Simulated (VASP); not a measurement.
# Al4Cr (P1) in VASP: single point with PBE

Aim: the single point of Al4Cr with PBE.

All numbers are computed with VASP 6.6.1; they aren't measurements. Logs are shortened: lines on timing, memory, paths and dates and some standing lists are left out, and cuts for length are marked.

### 1 The cell of the first run

The typed cell holds 15 atoms: a = 5.186 Å, b = 9.116 Å, c = 5.151 Å, α = 87.45°, β = 79.95°, γ = 73.26°.

### 2 Single point, PBE

The input, INCAR:

```
SYSTEM = Al4Cr
  PREC = Accurate
  ENCUT = 520
  EDIFF = 1E-6
  ISMEAR = -1
  SIGMA = 0.1
  LREAL = Auto
  LASPH = .True.
  NELM = 80
  ALGO = Normal
  ISIF = 2
  LWAVE = .False.
  LCHARG = .False.
  GGA = PE
  NBANDS = 49
```

The input, KPOINTS:

```
Automatic mesh
0
Gamma
  4 2 4
  0 0.5 0.5
```

The input, POSCAR:

```
Al4Cr
1.0
    5.1858110000     -0.0095780000      0.0128030000
    2.6090740000     -8.7345510000      0.0332270000
    0.9113920000      0.0137840000     -5.0696990000
Cr Al
3 12
Direct
    0.2314410000      0.2826830000      0.2154860000
    0.6049360000      0.7154720000      0.1647360000
    0.8178350000      0.9878170000      0.8377060000
    0.2562550000      0.9917530000      0.0337810000
    0.6235700000      0.0020960000      0.4093390000
    0.8470010000      0.2396360000      0.0145350000
    0.0451620000      0.7673330000      0.0843190000
    0.4965050000      0.2160370000      0.6684220000
    0.7048590000      0.7508450000      0.6608560000
    0.0163840000      0.1503550000      0.5435730000
    0.1612770000      0.8418670000      0.5634620000
    0.8519660000      0.4685080000      0.4092880000
    0.3121910000      0.5754130000      0.4340430000
    0.9845170000      0.5164140000      0.9471260000
    0.4724870000      0.5144510000      0.9796940000
```

Potentials or basis: VASP PAW PBE potentials, release 64 (Cr_pv, Al).

Run with:

```console
> cat potpaw_PBE.64/Cr_pv/POTCAR potpaw_PBE.64/Al/POTCAR > POTCAR
> mpirun -np 1 vasp_std > vasp.out
```

OUTCAR:

```text
SYSTEM = Al4Cr
   PREC = Accurate
   ENCUT = 520
   EDIFF = 1E-6
   ISMEAR = -1
   LREAL = Auto
   LASPH = .True.
   NELM = 80
   ISIF = 2
   GGA = PE

 ion  position               nearest neighbor table
   1  0.231  0.283  0.215-  12 2.30  10 2.34   6 2.53  14 2.62   4 2.81   8 2.87  15 2.87   8 2.92
                             5 3.03   6 3.09  13 3.10
   2  0.605  0.715  0.165-  14 2.40  15 2.42   7 2.43  13 2.47   9 2.58  12 2.64   9 2.74   4 2.78
                            11 2.81   7 2.90   5 2.98
   3  0.818  0.988  0.838-  11 2.21  10 2.38   7 2.44   8 2.49   6 2.56   5 2.56   9 2.63   4 2.65
                             4 2.90   5 2.94
   4  0.256  0.992  0.034-   7 2.57   6 2.63   3 2.65   2 2.78   1 2.81   3 2.90  10 2.95   5 2.96
                            11 3.01  11 3.02   8 3.10  10 3.12   9 3.13
   5  0.624  0.002  0.409-   8 2.28   9 2.54   3 2.56   7 2.92  10 2.94   3 2.94   4 2.96  11 2.98
                             2 2.98  10 3.02   1 3.03  11 3.12   6 3.22
   6  0.847  0.240  0.015-  10 2.52   1 2.53   3 2.56   4 2.63  15 2.71  14 2.80   8 2.81  12 2.99
                            10 3.01   1 3.09   5 3.22
   7  0.045  0.767  0.084-   2 2.43   3 2.44  14 2.54   4 2.57  15 2.70  13 2.72  11 2.74  11 2.80
                             2 2.90   5 2.92   9 3.07   9 3.20
   8  0.497  0.216  0.668-   5 2.28   3 2.49  10 2.56   6 2.81   1 2.87  10 2.90   1 2.92   4 3.10
                            15 3.18
   9  0.705  0.751  0.661-   5 2.54   2 2.58   3 2.63  11 2.69  14 2.74   2 2.74  12 2.78  11 2.83
                            15 3.05   7 3.07   4 3.13  13 3.13   7 3.20  13 3.31
  10  0.016  0.150  0.544-   1 2.34   3 2.38   6 2.52   8 2.56  11 2.70  12 2.87   8 2.90   5 2.94
                             4 2.95   6 3.01   5 3.02   4 3.12
  11  0.161  0.842  0.563-   3 2.21  13 2.41   9 2.69  10 2.70   7 2.74   7 2.80   2 2.81   9 2.83
                             5 2.98   4 3.01   4 3.02   5 3.12
  12  0.852  0.469  0.409-   1 2.30  14 2.42   2 2.64  13 2.67   9 2.78  13 2.85  10 2.87   6 2.99
                            14 3.05  15 3.15  15 3.21
  13  0.312  0.575  0.434-  15 2.38  11 2.41   2 2.47  12 2.67   7 2.72  12 2.85  14 3.00  15 3.05
                             1 3.10   9 3.13   9 3.31
  14  0.985  0.516  0.947-   2 2.40  12 2.42   7 2.54  15 2.56   1 2.62  15 2.64   9 2.74   6 2.80
                            13 3.00  12 3.05
  15  0.472  0.514  0.980-  13 2.38   2 2.42  14 2.56  14 2.64   7 2.70   6 2.71   1 2.87   9 3.05
                            13 3.05  12 3.15   8 3.18  12 3.21

  Warning from LATTYP: Got some problem with cell dimensions!
  Tried to take original basis but could not verify dimensions!
  LATTYP: Found a triclinic cell.
 ALAT       =    13.3137310038
 B/A-ratio  =     0.5949774547
 C/A-ratio  =     1.4063502400
 COS(alpha) =     0.0014336842
 COS(beta)  =     0.6591903930
 COS(gamma) =     0.7438760525

  Lattice vectors:

 A1 = (   8.7062770000,  -8.7303450000,  -5.0236690000)
[... 169 lines left out ...]
  Thomas-Fermi vector in A             =   2.248789
   LORBIT       =      0    0 simple, 1 ext, 2 COOP (PROOUT), +10 PAW based schemes
   GGA     = PE    functional components
   LHFCALC =     F    Hartree Fock is set to
   AEXX    =    0.0000 exact exchange contribution
   IVDW    =     0    specifies the selected vdW correction
   LEPSILON=     F    determine dielectric tensor
   LRPA    =     F    only Hartree local field effects (RPA)
 non-spin polarized calculation
  energy-cutoff  :      520.00
  volume of cell :      229.61
 maximum number of plane-waves:      6197
 NGX is ok and might be reduce to    40
   NGX = 19   NGY = 33   NGZ = 19

 number of electron      71.9999989 magnetization

 Free energy of the ion-electron system (eV)
  ---------------------------------------------------
  ext. energy  EPLUGINS =         0.00000000
  ---------------------------------------------------
  free energy    TOTEN  =       -71.70624698 eV

  energy without entropy =      -71.51191821  energy(sigma->0) =      -71.60908259

 E-fermi :   8.1335     XC(G=0): -10.7060

 val. band max:        8.1004425072   @ k =  -0.0000  -0.2500   0.1250
 cond. band min:       8.2114662118   @ k =   0.2500  -0.2500   0.1250
 fundamental gap:      0.1110237046
 Fermi energy:         8.1334669847

 k-point     1 :      -0.0000    0.2500    0.1250
  band No.  band energies     occupation
      1     -34.3705      2.00000
      2     -34.3555      2.00000
      3     -34.2968      2.00000
      4     -34.2927      2.00000
      5     -34.2525      2.00000
      6     -34.2493      2.00000
[... 805 lines left out ...]
     47      10.7778      0.00000
     48      10.9453      0.00000
 [bands above 48 left out]

------------------------ aborting loop because EDIFF is reached ----------------------------------------

  FORCE on cell =-STRESS in cart. coord.  units (eV):
  Direction    XX          YY          ZZ          XY          YZ          ZX
  --------------------------------------------------------------------------------------
  -------------------------------------------------------------------------------------
  Total        4.9072811     13.1546703      7.3482971      2.3267434      7.1869447      2.9281921
  in kB       34.2423134     91.7914278     51.2753770     16.2356859     50.1494829     20.4325103
  external PRESSURE =      59.1030394 kB  Pullay stress =       0.0000000 kB

 VOLUME and BASIS-vectors are now :
 -----------------------------------------------------------------------------
  energy-cutoff  :      520.00
  volume of cell :      229.61
      direct lattice vectors                 reciprocal lattice vectors
     5.185811000 -0.009578000  0.012803000     0.192854529  0.057739537  0.034826911
     2.609074000 -8.734551000  0.033227000    -0.000210711 -0.114552124 -0.000349336
     0.911392000  0.013784000 -5.069699000     0.000485653 -0.000604964 -0.197164707

 POSITION                                       TOTAL-FORCE (eV/Angst)
 -----------------------------------------------------------------------------------
      2.13414     -2.46836     -1.08009         3.587822      1.185422      1.753550
      5.15394     -6.25285     -0.80364        -1.451718     -2.300276     -1.813541
      7.58190     -8.62442     -4.20362        -2.778667     -1.662277     -2.197341
      3.94723     -8.66451     -0.13503         1.021153     -0.385291      0.385207
      3.61225     -0.01864     -2.06717        -0.507480      1.591781      2.918946
      5.03086     -2.10103     -0.05488        -0.410572     -0.096808     -1.708689
      2.31308     -6.70158     -0.40140         0.724860     -0.325191      0.042454
      3.74763     -1.88253     -3.37516        -1.570812     -3.336852     -1.804622
      6.21657     -6.55594     -3.31637        -0.128244      0.317933     -0.254654
      0.97266     -1.30595     -2.75055         0.954732      0.310462      1.155372
      3.54638     -7.34711     -2.82655         2.007017     -0.211862      1.369447
      6.01353     -4.09473     -2.04849        -0.820555     -0.345904     -1.788881
      3.51584     -5.02298     -2.17735        -0.796275      2.427571     -2.017647
      7.31608     -4.50702     -4.77188         0.188192      1.415089      1.713952
      4.68535     -4.48452     -4.94361        -0.019455      1.416203      2.246448
 -----------------------------------------------------------------------------------
    total drift:                               -0.003805      0.004439     -0.007043

  FREE ENERGIE OF THE ION-ELECTRON SYSTEM (eV)
  ---------------------------------------------------
  free  energy   TOTEN  =       -71.7062469755 eV

  energy  without entropy=      -71.5119182059  energy(sigma->0) =      -71.60908259
```

OSZICAR:

```text
N       E                     dE             d eps       ncg     rms          rms(c)
DAV:   1     0.480469537474E+03    0.48047E+03   -0.33540E+04  1824   0.134E+03
DAV:   2    -0.371905688058E+02   -0.51766E+03   -0.49701E+03  1598   0.324E+02
DAV:   3    -0.776542481136E+02   -0.40464E+02   -0.38773E+02  2030   0.865E+01
DAV:   4    -0.790348948485E+02   -0.13806E+01   -0.13677E+01  1960   0.148E+01
DAV:   5    -0.790639607819E+02   -0.29066E-01   -0.29037E-01  2224   0.255E+00    0.261E+01
DAV:   6    -0.103469126262E+03   -0.24405E+02   -0.24650E+02  2081   0.775E+01    0.590E+01
DAV:   7    -0.719447595568E+02    0.31524E+02   -0.15723E+02  2176   0.872E+01    0.813E+00
DAV:   8    -0.747814282785E+02   -0.28367E+01   -0.21750E+01  2216   0.262E+01    0.180E+01
DAV:   9    -0.720960074409E+02    0.26854E+01   -0.93814E+00  2153   0.186E+01    0.587E+00
DAV:  10    -0.721525556464E+02   -0.56548E-01   -0.22517E+00  2144   0.765E+00    0.749E+00
DAV:  11    -0.717226643044E+02    0.42989E+00   -0.21422E+00  2040   0.679E+00    0.294E+00
DAV:  12    -0.717097836746E+02    0.12881E-01   -0.12145E-01  1999   0.184E+00    0.167E+00
DAV:  13    -0.717075546810E+02    0.22290E-02   -0.13282E-02  2120   0.659E-01    0.851E-01
DAV:  14    -0.717064589375E+02    0.10957E-02   -0.26372E-03  2064   0.278E-01    0.319E-01
DAV:  15    -0.717063075549E+02    0.15138E-03   -0.38306E-04  2120   0.924E-02    0.156E-01
DAV:  16    -0.717062696790E+02    0.37876E-04   -0.94698E-05  2264   0.598E-02    0.104E-01
DAV:  17    -0.717062466602E+02    0.23019E-04   -0.98032E-05  2184   0.424E-02    0.564E-03
DAV:  18    -0.717062469755E+02   -0.31532E-06   -0.43156E-06  1512   0.123E-02
   1 F= -.71706247E+02 E0= -.71609083E+02  d E =-.194329E+00
```

Wall time 13 min (1 thread of AMD EPYC 7R13, shared host); peak memory 0.35 GiB.

What came out:

| Quantity | Value |
| --- | --- |
| Free energy | -71.7062 eV |
| Pressure | 5.9 GPa |
| Largest force | 4.166 eV/Å |
| Band gap on the k mesh | zero (bands 36 and 37 overlap by 0.07 eV) |

Forces on the atoms (eV/Å):
```
Cr   3.588  1.185  1.754
Cr  -1.452 -2.300 -1.814
Cr  -2.779 -1.662 -2.197
Al   1.021 -0.385  0.385
Al  -0.507  1.592  2.919
Al  -0.411 -0.097 -1.709
Al   0.725 -0.325  0.042
Al  -1.571 -3.337 -1.805
Al  -0.128  0.318 -0.255
Al   0.955  0.310  1.155
Al   2.007 -0.212  1.369
Al  -0.821 -0.346 -1.789
Al  -0.796  2.428 -2.018
Al   0.188  1.415  1.714
Al  -0.019  1.416  2.246
```

Stress tensor (GPa, compression positive):
```
3.42 1.62 2.04
1.62 9.18 5.01
2.04 5.01 5.13
```

Caveat: the stress differs along the axes, from 3 to 9 GPa; the run has no spin polarisation; forces of over 1 eV/Å act on the atoms, so gaps and moduli don't describe the material at rest.

The gap in the log of VASP goes by the Fermi energy; the results here count the filled bands.